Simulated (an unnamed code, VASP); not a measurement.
Sb: VASP beside the unnamed code

```
CELL_PARAMETERS angstrom
2.15941 -6.00128 0.00000
2.15941 6.00128 0.00000
0.00000 0.00000 4.58478
ATOMIC_POSITIONS crystal
Sb 0.11873 0.88127 0.96273
Sb 0.61873 0.38127 0.53727
Sb 0.88127 0.11873 0.03727
Sb 0.38127 0.61873 0.46273
```

Alike in both runs: functional PBEsol; k mesh 10 × 10 × 10; occupations gaussian, width 0.1 eV; no spin polarisation.

The unnamed code relaxed the structure, and its values are those at the end. VASP's run is a single point on that final structure, the one shown.

|  | VASP | unnamed code |
| --- | --- | --- |
| version | VASP 6.6.1 | unnamed code |
| potentials or method | VASP PAW PBE potentials, release 64 (Sb) | scalar-relativistic, plane waves, PAW |
| plane-wave cutoff (eV) | 500 | 420 |
| valence electrons in the cell | 20 | 60 |

|  | VASP | unnamed code | unnamed code less VASP |
| --- | --- | --- | --- |
| gap on the k mesh at the Fermi level (eV) | none | none | - |
| pressure (GPa) | 0.2 | 0.0 | -0.19 |
| rms of the force components (eV/Å) | 0.035 | 0.001 | -0.0345 |

VASP's potentials were made for PBE, not for PBEsol. A gap of «none» marks a metal or a gap that the smearing closes. VASP's potentials hold 20 valence electrons a cell and the unnamed code's 60, so a difference there can come from the potentials and not from the codes.

Spin-orbit coupling is off throughout.

Cost of the runs:

- unnamed code: 198 s of wall time on 1 thread of an Arm Neoverse V2, started by `dft run input.yaml --threads 1 --pin off --max-ram 2560MiB --backend cpu --events-out ev --progress --plain --runs-dir out`.

Each time is that of a single run on a host shared with other jobs, which can slow it. The unnamed code's time covers its whole relaxation, of 6 steps. The unnamed code was a development build. These times show the scale of the cost.
